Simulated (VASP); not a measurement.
# Cu12N in VASP: single point with PBE

Aim: the single point of Cu12N with PBE.

Program: VASP 6.6.1. These are calculated values, not measurements. Logs are shortened: lines on timing, memory, paths and dates and some standing lists are left out, and cuts for length are marked.

**1. The cell of the first run**

The cell holds a slab with vacuum, 13 atoms: a = 5.132 Å, b = 5.132 Å, c = 19.028 Å, α = 90.00°, β = 90.00°, γ = 90.00°.

**2. Single point, PBE**

File INCAR:

```
SYSTEM = Cu12N
  PREC = Accurate
  ENCUT = 520
  EDIFF = 1E-7
  ISMEAR = 0
  SIGMA = 0.1
  LREAL = .False.
  LASPH = .True.
  NELM = 60
  ALGO = Normal
  ISIF = 2
  LWAVE = .False.
  LCHARG = .True.
  LDIPOL = .True.
  IDIPOL = 3
  DIPOL = 0.5 0.5 0.315
  GGA = PE
  LELF = .True.
  LVHAR = .True.
  LVACPOTAV = .True.
  NBANDS = 80
```

File KPOINTS:

```
Automatic mesh
0
Gamma
  5 5 1
  0 0 0
```

File POSCAR:

```
Cu12N
1.0
    5.1319544695      0.0000000000      0.0000000000
    0.0000000000      5.1319544695      0.0000000000
    0.0000000000      0.0000000000     19.0279314499
Cu N
12 1
Direct
    0.2500000000      0.2500000000      0.2102172803
    0.2500000000      0.7500000000      0.2102172803
    0.7500000000      0.2500000000      0.2102172803
    0.7500000000      0.7500000000      0.2102172803
    0.0000000000      0.0000000000      0.3029241295
    0.0000000000      0.5000000000      0.3029241295
    0.5000000000      0.0000000000      0.3029241295
    0.5000000000      0.5000000000      0.3029241295
    0.2500000000      0.2500000000      0.3956253190
    0.2500000000      0.7500000000      0.3956253190
    0.7500000000      0.2500000000      0.3956253190
    0.7500000000      0.7500000000      0.3956253190
    0.4166666667      0.4166666667      0.4564281949
```

Potentials or basis: VASP PAW PBE potentials, release 64 (Cu, N).

Command:

```sh
$ cat potpaw_PBE.64/Cu/POTCAR potpaw_PBE.64/N/POTCAR > POTCAR
$ mpirun -np 1 vasp_std > vasp.out
```

OUTCAR:

```text
SYSTEM = Cu12N
   PREC = Accurate
   ENCUT = 520
   EDIFF = 1E-7
   ISMEAR = 0
   LREAL = .False.
   LASPH = .True.
   NELM = 60
   ISIF = 2
   GGA = PE

 ion  position               nearest neighbor table
   1  0.250  0.250  0.210-   5 2.53   6 2.53   7 2.53   8 2.53   2 2.57   3 2.57   2 2.57   3 2.57

   2  0.250  0.750  0.210-   5 2.53   6 2.53   7 2.53   8 2.53   1 2.57   4 2.57   1 2.57   4 2.57

   3  0.750  0.250  0.210-   5 2.53   6 2.53   7 2.53   8 2.53   1 2.57   4 2.57   4 2.57   1 2.57

   4  0.750  0.750  0.210-   5 2.53   6 2.53   7 2.53   8 2.53   2 2.57   3 2.57   3 2.57   2 2.57

   5  0.000  0.000  0.303-   9 2.53  10 2.53  11 2.53  12 2.53   1 2.53   2 2.53   3 2.53   4 2.53
                             6 2.57   7 2.57   6 2.57   7 2.57
   6  0.000  0.500  0.303-   9 2.53  10 2.53  11 2.53  12 2.53   1 2.53   2 2.53   3 2.53   4 2.53
                             5 2.57   8 2.57   5 2.57   8 2.57
   7  0.500  0.000  0.303-   9 2.53  10 2.53  11 2.53  12 2.53   1 2.53   2 2.53   3 2.53   4 2.53
                             5 2.57   8 2.57   8 2.57   5 2.57
   8  0.500  0.500  0.303-   9 2.53  10 2.53  11 2.53  12 2.53   1 2.53   2 2.53   3 2.53   4 2.53
                             6 2.57   7 2.57   7 2.57   6 2.57
   9  0.250  0.250  0.396-  13 1.67   6 2.53   7 2.53   8 2.53   5 2.53  11 2.57  10 2.57  10 2.57
                            11 2.57
  10  0.250  0.750  0.396-  13 2.24   6 2.53   7 2.53   8 2.53   5 2.53  12 2.57   9 2.57   9 2.57
                            12 2.57
  11  0.750  0.250  0.396-  13 2.24   6 2.53   7 2.53   8 2.53   5 2.53  12 2.57   9 2.57  12 2.57
                             9 2.57
  12  0.750  0.750  0.396-   5 2.53   6 2.53   7 2.53   8 2.53  10 2.57  11 2.57  11 2.57  10 2.57

  13  0.417  0.417  0.456-   9 1.67  10 2.24  11 2.24

  LATTYP: Found a simple tetragonal cell.
 ALAT       =     5.1319544695
 C/A-ratio  =     3.7077358272

  Lattice vectors:

 A1 = (   5.1319544695,   0.0000000000,   0.0000000000)
 A2 = (   0.0000000000,   5.1319544695,   0.0000000000)
 A3 = (   0.0000000000,   0.0000000000,  19.0279314499)

Analysis of symmetry for initial positions (statically):
=====================================================================
 Subroutine PRICEL returns:
 Original cell was already a primitive cell.

 Routine SETGRP: Setting up the symmetry group for a
 simple tetragonal supercell.

 Subroutine GETGRP returns: Found  2 space group operations
 (whereof  2 operations were pure point group operations)
 out of a pool of 16 trial point group operations.

The static configuration has the point symmetry C_1h.

Analysis of symmetry for dynamics (positions and initial velocities):
=====================================================================
 Subroutine PRICEL returns:
 Original cell was already a primitive cell.

 Routine SETGRP: Setting up the symmetry group for a
 simple tetragonal supercell.

 Subroutine GETGRP returns: Found  2 space group operations
 (whereof  2 operations were pure point group operations)
 out of a pool of 16 trial point group operations.

The dynamic configuration has the point symmetry C_1h.

 Subroutine INISYM returns: Found  2 space group operations
 (whereof  2 operations are pure point group operations),
 and found     1 'primitive' translations

----------------------------------------------------------------------------------------

                                     Primitive cell

  volume of cell :     501.1378

  direct lattice vectors                    reciprocal lattice vectors
     5.131954470  0.000000000  0.000000000     0.194857535  0.000000000  0.000000000
     0.000000000  5.131954470  0.000000000     0.000000000  0.194857535  0.000000000
     0.000000000  0.000000000 19.027931450     0.000000000  0.000000000  0.052554320

  length of vectors
     5.131954470  5.131954470 19.027931450     0.194857535  0.194857535  0.052554320

  position of ions in fractional coordinates (direct lattice)
     0.250000000  0.250000000  0.210217280
     0.250000000  0.750000000  0.210217280
     0.750000000  0.250000000  0.210217280
     0.750000000  0.750000000  0.210217280
     0.000000000  0.000000000  0.302924129
     0.000000000  0.500000000  0.302924129
     0.500000000  0.000000000  0.302924129
     0.500000000  0.500000000  0.302924129
     0.250000000  0.250000000  0.395625319
     0.250000000  0.750000000  0.395625319
     0.750000000  0.250000000  0.395625319
     0.750000000  0.750000000  0.395625319
     0.416666667  0.416666667  0.456428195

  ion indices of the primitive-cell ions
   primitive index   ion index
                 1           1
                 2           2
                 3           3
                 4           4
                 5           5
                 6           6
                 7           7
                 8           8
                 9           9
                10          10
                11          11
                12          12
                13          13

----------------------------------------------------------------------------------------

 KPOINTS: Automatic mesh

Automatic generation of k-mesh.
 Grid dimensions read from file:
 generate k-points for:    5    5    1

 Generating k-lattice:

  Cartesian coordinates                     Fractional coordinates (reciprocal lattice)
     0.038971507  0.000000000  0.000000000     0.200000000  0.000000000  0.000000000
     0.000000000  0.038971507  0.000000000     0.000000000  0.200000000  0.000000000
     0.000000000  0.000000000  0.052554320     0.000000000  0.000000000  1.000000000

  Length of vectors
     0.038971507  0.038971507  0.052554320

  Shift w.r.t. Gamma in fractional coordinates (k-lattice)
     0.000000000  0.000000000  0.000000000

 Subroutine IBZKPT returns following result:
 ===========================================

 Found      9 irreducible k-points:

 Following reciprocal coordinates:
            Coordinates               Weight
  0.000000  0.000000  0.000000      1.000000
  0.200000  0.000000  0.000000      4.000000
  0.400000  0.000000  0.000000      4.000000
  0.200000  0.200000  0.000000      2.000000
 -0.200000  0.200000  0.000000      2.000000
  0.400000  0.200000  0.000000      4.000000
 -0.200000  0.400000  0.000000      4.000000
  0.400000  0.400000  0.000000      2.000000
 -0.400000  0.400000  0.000000      2.000000
   k-points           NKPTS =      9   k-points in BZ     NKDIM =      9   number of bands    NBANDS=     80
   number of dos      NEDOS =    301   number of ions     NIONS =     13
   total plane-waves  NPLWV = 230400
   dimension x,y,z NGX =    40 NGY =   40 NGZ =  144
   dimension x,y,z NGXF=    80 NGYF=   80 NGZF=  288
   ions per type =              12   1
   NGX,Y,Z   is equivalent  to a cutoff of  12.96, 12.96, 12.58 a.u.
   NGXF,Y,Z  is equivalent  to a cutoff of  25.92, 25.92, 25.16 a.u.
 SYSTEM =  Cu12N
   PREC   = accura    normal or accurate (medium, high low for compatibility)
   ISTART =      0    job   : 0-new  1-cont  2-samecut
   ICHARG =      2    charge: 1-file 2-atom 10-const
   ISPIN  =      1    spin polarized calculation?
   LNONCOLLINEAR =      F non collinear calculations
   LSORBIT =      F    spin-orbit coupling
   LASPH  =      T    aspherical Exc in radial PAW
   ENCUT  =  520.0 eV  38.22 Ry    6.18 a.u.   9.54  9.54 35.38*2*pi/ulx,y,z
   NELM   =     60;   NELMIN=  2; NELMDL= -5     # of ELM steps
   EDIFF  = 0.1E-06   stopping-criterion for ELM
   LREAL  =      F    real-space projection
   EDIFFG = 0.1E-05   stopping-criterion for IOM
   NSW    =      0    number of steps for IOM
   IBRION =     -1    ionic relax: 0-MD 1-quasi-New 2-CG
   NFREE  =      0    steps in history (QN), initial steepest desc. (CG)
   ISIF   =      2    stress and relaxation
   ISYM   =      2    0-nonsym 1-usesym 2-fastsym
   POTIM  = 0.5000    time-step for ionic-motion
   TEBEG  =    0.0;   TEEND  =   0.0 temperature during run
   PSTRESS=    0.0 pullay stress
   NELECT =     137.0000    total number of electrons
   NUPDOWN=      -1.0000    fix difference up-down
   EMIN   =  10.00;   EMAX   =-10.00  energy-range for DOS
   EFERMI =   0.00;   METHOD = LEGACY
   ISMEAR =     0;   SIGMA  =   0.10  broadening in eV -4-tet -1-fermi 0-gaus
   EFERMI_NEDOS =   21; number of points for ismear=-14 and -15
   IALGO  =     38    algorithm
   IMIX   =      4    mixing-type and parameters
     AMIX     =   0.40;   BMIX     =  1.00
     AMIX_MAG =   1.60;   BMIX_MAG =  1.00
  volume/ion in A,a.u.               =      38.55       260.14
  Fermi-wavevector in a.u.,A,eV,Ry     =   1.062501  2.007836 15.359727  1.128908
  Thomas-Fermi vector in A             =   2.197954
   LORBIT       =      0    0 simple, 1 ext, 2 COOP (PROOUT), +10 PAW based schemes
   GGA     = PE    functional components
   LHFCALC =     F    Hartree Fock is set to
   AEXX    =    0.0000 exact exchange contribution
   IVDW    =     0    specifies the selected vdW correction
   LEPSILON=     F    determine dielectric tensor
   LRPA    =     F    only Hartree local field effects (RPA)
 non-spin polarized calculation
 Gauss-broadening in eV      SIGMA  =   0.10
  energy-cutoff  :      520.00
  volume of cell :      501.14
 maximum number of plane-waves:     13595
 NGX is ok and might be reduce to    40

 dipolmoment           0.000000      0.000000     -0.253187 electrons x Angstroem

 number of electron     136.9999786 magnetization

 dipolmoment           0.000000      0.000000      0.180857 electrons x Angstroem

 Free energy of the ion-electron system (eV)
  ---------------------------------------------------
  ext. energy  EPLUGINS =         0.00000000
  ---------------------------------------------------
  free energy    TOTEN  =       -46.10683319 eV

  energy without entropy =      -46.07506659  energy(sigma->0) =      -46.09094989

 E-fermi :  -1.2988     XC(G=0):  -4.7247

 val. band max:       -1.3496923134   @ k =  -0.2000   0.4000   0.0000
 cond. band min:      -1.2863987754   @ k =   0.2000   0.0000   0.0000
 fundamental gap:      0.0632935380
 Fermi energy:        -1.2988077472

 k-point     1 :       0.0000    0.0000    0.0000
  band No.  band energies     occupation
      1     -15.0375      2.00000
      2      -9.6068      2.00000
      3      -7.0495      2.00000
      4      -6.4471      2.00000
      5      -6.3808      2.00000
      6      -6.2067      2.00000
[... 72 lines left out ...]
     79       3.1121      0.00000
     80       3.6022      0.00000

 k-point     2 :       0.2000    0.0000    0.0000
  band No.  band energies     occupation
      1     -15.0289      2.00000
      2      -9.3892      2.00000
      3      -6.9341      2.00000
      4      -6.7953      2.00000
      5      -6.3071      2.00000
      6      -6.2083      2.00000
[... 72 lines left out ...]
     79       3.3302      0.00000
     80       3.3769      0.00000
[... 496 lines left out ...]
     79       4.3950      0.00000
     80       4.5030      0.00000

 k-point     9 :      -0.4000    0.4000    0.0000
  band No.  band energies     occupation
      1     -14.9968      2.00000
      2      -7.9325      2.00000
      3      -7.2027      2.00000
      4      -7.0309      2.00000
      5      -6.3942      2.00000
      6      -6.1158      2.00000
[... 72 lines left out ...]
     79       4.4260      0.00000
     80       4.5157      0.00000

------------------------ aborting loop because EDIFF is reached ----------------------------------------

  FORCE on cell =-STRESS in cart. coord.  units (eV):
  Direction    XX          YY          ZZ          XY          YZ          ZX
  --------------------------------------------------------------------------------------
  -------------------------------------------------------------------------------------
  Total       -3.0476687     -3.0476687      1.4106547      2.0999151      2.5162818      2.5162823
  in kB       -9.7436386     -9.7436386      4.5099750      6.7135951      8.0447526      8.0447542
  external PRESSURE =      -4.9924341 kB  Pullay stress =       0.0000000 kB

 VOLUME and BASIS-vectors are now :
 -----------------------------------------------------------------------------
  energy-cutoff  :      520.00
  volume of cell :      501.14
      direct lattice vectors                 reciprocal lattice vectors
     5.131954470  0.000000000  0.000000000     0.194857535  0.000000000  0.000000000
     0.000000000  5.131954470  0.000000000     0.000000000  0.194857535  0.000000000
     0.000000000  0.000000000 19.027931450     0.000000000  0.000000000  0.052554320

 POSITION                                       TOTAL-FORCE (eV/Angst)
 -----------------------------------------------------------------------------------
      1.28299      1.28299      4.00000        -0.020620     -0.020620     -0.004722
      1.28299      3.84897      4.00000        -0.054661      0.012618      0.003374
      3.84897      1.28299      4.00000         0.012618     -0.054661      0.003374
      3.84897      3.84897      4.00000         0.049659      0.049659     -0.002333
      0.00000      0.00000      5.76402        -0.017024     -0.017024      0.002946
      0.00000      2.56598      5.76402        -0.006327      0.021657     -0.152941
      2.56598      0.00000      5.76402         0.021657     -0.006327     -0.152941
      2.56598      2.56598      5.76402         0.059911      0.059911     -0.494416
      1.28299      1.28299      7.52793        -1.759756     -1.759756     -1.222356
      1.28299      3.84897      7.52793         0.212224     -0.553619      0.809240
      3.84897      1.28299      7.52793        -0.553619      0.212224      0.809240
      3.84897      3.84897      7.52793        -0.168363     -0.168363      0.317903
      2.13831      2.13831      8.68488         2.224301      2.224301      0.083632
 -----------------------------------------------------------------------------------
    total drift:                               -0.000048     -0.000048      0.001749

  FREE ENERGIE OF THE ION-ELECTRON SYSTEM (eV)
  ---------------------------------------------------
  free  energy   TOTEN  =       -46.1068331886 eV

  energy  without entropy=      -46.0750665927  energy(sigma->0) =      -46.09094989

 vacuum level on the upper side and lower side of the slab         4.423         3.181
```

Run time: 15 min. Hardware: 1 thread of Intel Xeon Platinum 8488C (Sapphire Rapids), shared host; peak memory 0.66 GiB.

What came out:

| Quantity | Value |
| --- | --- |
| Free energy | -46.1068 eV |
| Largest force | 3.147 eV/Å |
| Band gap on the k mesh | zero (an odd number of electrons rules out a gap without spin polarisation) |

Forces in eV/Å, atoms in the order of the input:
```
Cu  -0.021 -0.021 -0.005
Cu  -0.055  0.013  0.003
Cu   0.013 -0.055  0.003
Cu   0.050  0.050 -0.002
Cu  -0.017 -0.017  0.003
Cu  -0.006  0.022 -0.153
Cu   0.022 -0.006 -0.153
Cu   0.060  0.060 -0.494
Cu  -1.760 -1.760 -1.222
Cu   0.212 -0.554  0.809
Cu  -0.554  0.212  0.809
Cu  -0.168 -0.168  0.318
N    2.224  2.224  0.084
```

Levels at points of the mesh, in eV from the Fermi level:
```
           k point  band 67  band 68  band 69  band 70  band 71  band 72
(0.00, 0.00, 0.00)    -0.31    -0.29    -0.27    -0.07    -0.06     0.41
```

With open d or f shells a metallic result of PBE can be an artefact of self-interaction; +U or a hybrid may open a gap.

The gap in the log of VASP goes by the Fermi energy; the results here count the filled bands.